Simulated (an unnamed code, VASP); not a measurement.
**Two plane-wave programs on NiO2**

```
Ni O
1.0
     2.77479    0.00000    0.00000
    -1.38739    2.40304    0.00000
     0.00000    0.00000   10.34555
Ni O
2 4
Direct
  0.00000 0.00000 0.00000
  0.00000 0.00000 0.50000
  0.66667 0.33333 0.09095
  0.66667 0.33333 0.40905
  0.33333 0.66667 0.90905
  0.33333 0.66667 0.59095
```

Alike in both runs: functional r2SCAN; k mesh 6 × 6 × 2; occupations gaussian, width 0.1 eV; no spin polarisation.

The unnamed code relaxed the structure, and its values are those at the end. VASP's run is a single point on that final structure, the one shown.

|  | VASP | unnamed code |
| --- | --- | --- |
| version | VASP 6.6.1 | unnamed code |
| potentials or method | VASP PAW PBE potentials, release 64 (Ni, O) | scalar-relativistic, plane waves, PAW |
| plane-wave cutoff (eV) | 520 | 500 |
| valence electrons in the cell | 44 | 60 |

The unnamed code gave:

```
gap on the k mesh at the Fermi level (eV) : 1.76
least direct gap on the mesh (eV)         : 2.03
pressure (GPa)                            : -0.3
rms of the force components (eV/Å)        : 0.009
```

Task: Estimate VASP's values.

Result: gap on the k mesh at the Fermi level (eV): 1.69; least direct gap on the mesh (eV): 1.95; pressure (GPa): 1.1; rms of the force components (eV/Å): 0.054.

VASP's potentials were made for PBE, not for r2SCAN. VASP's potentials hold 44 valence electrons a cell and the unnamed code's 60, so a difference there can come from the potentials and not from the codes.

The k mesh is coarse, so the values compare programs but aren't converged.

Time and hardware:

- unnamed code: 97 s of wall time on 1 thread of an Intel Xeon at 2.5 GHz (Skylake/Cascade Lake), started by `dft run input.yaml --threads 1 --pin off --max-ram 2560MiB --backend cpu --events-out ev --progress --plain --runs-dir out`.

Each run was timed once on a shared host, so it is rough. The unnamed code's time covers its whole relaxation, of 5 steps. The unnamed code was a development build.
